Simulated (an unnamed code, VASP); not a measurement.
# One calculation of ScGa3, two programs

File INCAR:

```
SYSTEM = ScGa3
PREC = Accurate
ENCUT = 520
EDIFF = 1E-8
ISMEAR = -1
SIGMA = 0.05
LREAL = .FALSE.
LASPH = .TRUE.
NELM = 60
ALGO = Normal
ISIF = 2
LWAVE = .FALSE.
LCHARG = .FALSE.
GGA = CA
LEFG = .TRUE.
NBANDS = 33
```

The input KPOINTS:

```
Automatic mesh
0
G
  9 9 9
  0 0 0
```

POSCAR

```
ScGa3
1.0
    4.0950000000      0.0000000000      0.0000000000
    0.0000000000      4.0950000000      0.0000000000
    0.0000000000      0.0000000000      4.0131000000
Sc Ga
1 3
Direct
    0.0000000000      0.0000000000      0.0000000000
    0.0000000000      0.5000000000      0.5000000000
    0.5000000000      0.0000000000      0.5000000000
    0.5000000000      0.5000000000      0.0000000000
```

Input for the unnamed code:

```yaml
crystal:
  lattice:
    - [4.095, 0.0, 0.0]
    - [0.0, 4.095, 0.0]
    - [0.0, 0.0, 4.0131]
  atoms:
    - { symbol: Sc, position: [0.0, 0.0, 0.0] }
    - { symbol: Ga, position: [0.0, 0.5, 0.5] }
    - { symbol: Ga, position: [0.5, 0.0, 0.5] }
    - { symbol: Ga, position: [0.5, 0.5, 0.0] }
kpoints:
  mp_grid: { grid: [9, 9, 9] }
scf:
  occupations: { method: fermi_dirac, width: 0.05 }
hamiltonian:
  xc: lda
  pseudopotentials: { kind: all_electron, datasets: crystal }
output:
  forces: true
  stress: true
  eigenvalues: true
  efg: { contact_densities: true }
```

Change from the starting cell: zz strain of -2 %, crystal datasets.

Alike in both runs: task electric field gradients; functional LDA; k mesh 9 × 9 × 9; occupations fermi-dirac, width 0.05 eV; no spin polarisation.

|  | VASP | unnamed code |
| --- | --- | --- |
| version | VASP 6.6.1 | unnamed code |
| potentials or method | VASP PAW LDA potentials, release 64 (Sc_sv, Ga_d), cutoff 520 eV | all-electron PAW with datasets made for the crystal, scalar-relativistic |

```tsv
	VASP	unnamed code	unnamed code less VASP
pressure (GPa)	-3.8	-4.0	-0.21
traceless stress, the component that is largest in VASP (GPa)	1.55	1.55	-0.002
size of Vzz on the site where it differs most (V/Å²)	59.5	62.2	+2.74
```

LDA's correlation is that of Perdew and Zunger in VASP and of Perdew and Wang (1992) in the unnamed code. The unnamed code ran all-electron here, and VASP with PAW potentials.

Run times:

|  | unnamed code | VASP |
| --- | --- | --- |
| wall time | 30 s | not given |
| run on | 1 thread | 1 core |
| processor | Arm Neoverse V1 | Intel Xeon 6975P-C (Granite Rapids) |
| launch command | `dft run input.yaml --threads 1 --pin off --max-ram 4096MiB --backend cpu --events-out ev --progress --plain --runs-dir out` | `mpirun -np 1 vasp_std > vasp.out` |

Each time is that of a single run on a host shared with other jobs, which can slow it. A run may also have computed things that aren't shown. The unnamed code was a development build.
